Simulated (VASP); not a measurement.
Wanted: the native input for a VASP 6.6.1 run.

```yaml
Task: single point
Functional: r2SCAN
Potentials_or_basis: VASP PAW PBE potentials, release 64 (Ti_sv, Te)
Cutoff: 520 eV
k_mesh: 12 × 12 × 1
Occupations: fermi-dirac, width 0.02 eV
Spin: no spin polarisation
Dipole_correction: yes
Further_INCAR_settings: ALGO = Normal; EDIFF = 1e-07; NBANDS = 19
```

The system is TiTe2, a slab with vacuum.

```
CELL_PARAMETERS angstrom
3.76738 0.00000 0.00000
-1.88369 3.26265 0.00000
0.00000 0.00000 31.57399
ATOMIC_POSITIONS crystal
Ti 0.33333 0.66667 0.28504
Te 0.66667 0.33333 0.34085
Te 0.66667 0.33333 0.22924
```

These files were run (other wordings do the same):

POSCAR

```
TiTe2
1.0
    3.7673810846      0.0000000000      0.0000000000
   -1.8836905423      3.2626477250      0.0000000000
    0.0000000000      0.0000000000     31.5739865632
Ti Te
1 2
Direct
    0.3333333333      0.6666666667      0.2850447783
    0.6666666667      0.3333333333      0.3408505278
    0.6666666667      0.3333333333      0.2292390288
```

INCAR.step1

```
SYSTEM = TiTe2
PREC = Accurate ; ENCUT = 520
ISMEAR = -1 ; SIGMA = 0.02
LREAL = .False. ; LASPH = .True.
NELM = 80 ; LDIPOL = .True.
IDIPOL = 3 ; DIPOL = 0.5 0.5 0.285
NBANDS = 19 ; GGA = PE
ALGO = Normal ; EDIFF = 1E-4
LWAVE = .True. ; LCHARG = .False.
```

INCAR.step2

```
SYSTEM = TiTe2
PREC = Accurate ; ENCUT = 520
EDIFF = 1E-7 ; ISMEAR = -1
SIGMA = 0.02 ; LREAL = .False.
LASPH = .True. ; NELM = 80
ALGO = Normal ; ISIF = 2
LWAVE = .False. ; LCHARG = .False.
LDIPOL = .True. ; IDIPOL = 3
DIPOL = 0.5 0.5 0.285 ; METAGGA = R2SCAN
LMIXTAU = .True. ; NBANDS = 19
ISTART = 1
```

KPOINTS

```
Automatic mesh
0
Gamma
  12 12 1
  0 0 0
```

Potentials or basis: VASP PAW PBE potentials, release 64 (Ti_sv, Te).

Command:

```sh
$ cat potpaw_PBE.64/Ti_sv/POTCAR potpaw_PBE.64/Te/POTCAR > POTCAR
$ cp INCAR.step1 INCAR
$ mpirun -np 1 vasp_std > vasp.out
$ cp INCAR.step2 INCAR
$ mpirun -np 1 vasp_std > vasp.out
```

It gave:

```json
{
  "Largest force": "0.030 eV/Å",
  "Band gap on the k mesh": "0.56 eV (least direct gap 0.94 eV)"
}
```

Caveat: the PAW data sets were made with another functional, which shifts forces and pressure a little; spin-orbit coupling is left out, which moves the levels of the heavy elements.

Run time: 32 min on 1 thread of Intel(R) Xeon(R) Platinum 8375C CPU @ 2.90GHz (Ice Lake), on a shared host, peak memory 0.55 GiB.
